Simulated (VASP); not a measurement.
Runs of VASP 6.6.1 on Ni2O. The structure is that of space group Fd-3m (No. 227), or close to it. The cells are those of the table. 

| task | cell | k mesh | cutoff (eV) | gap on the mesh (eV) | pressure (GPa) | relaxed volume (Å³/atom) |
| --- | --- | --- | --- | --- | --- | --- |
| relaxation of cell and atoms | relaxed from a = 4.686 Å, angles 60.0°, 6 atoms | 4 × 4 × 4 | 600 | none | -0.2 | 22.57 |
| relaxation of cell and atoms | relaxed from a = 5.795 Å, angles 60.0°, 6 atoms | 8 × 8 × 8 | 600 | none | 0.0 | (a) |
| single point | a = 5.796 Å, angles 60.0°, 6 atoms | 8 × 8 × 8 | 520 | none | 0.4 | - |
| single point | a = 5.795 Å, angles 60.0°, 6 atoms | 4 × 4 × 4 | 520 | none | 0.4 | - |

Alike in all rows: level PBE; potentials or basis VASP PAW PBE potentials, release 64 (Ni, O); no spin polarisation; smearing gaussian 0.1 eV.

Task: Estimate the missing entries.

Result: (a) 23.06.

Caveats: some runs use coarse meshes; the run has no spin polarisation; the volume moved by over 15 % at a fixed basis, so the end points are rough (at least some runs).

A gap of «none» marks levels without a gap at the run's occupations.

Wall times with 6 atoms in the input: PBE single point (2 runs), 40 s to 2.1 min each; PBE cell relaxation (2 runs), 2.1 to 4.7 min each. They ran on one MPI rank of AMD EPYC 9R45 (Zen 5). Launch command: `mpirun -np 1 vasp_std > vasp.out`. The times give a sense of scale, and aren't a controlled comparison. The hosts were shared with other jobs.
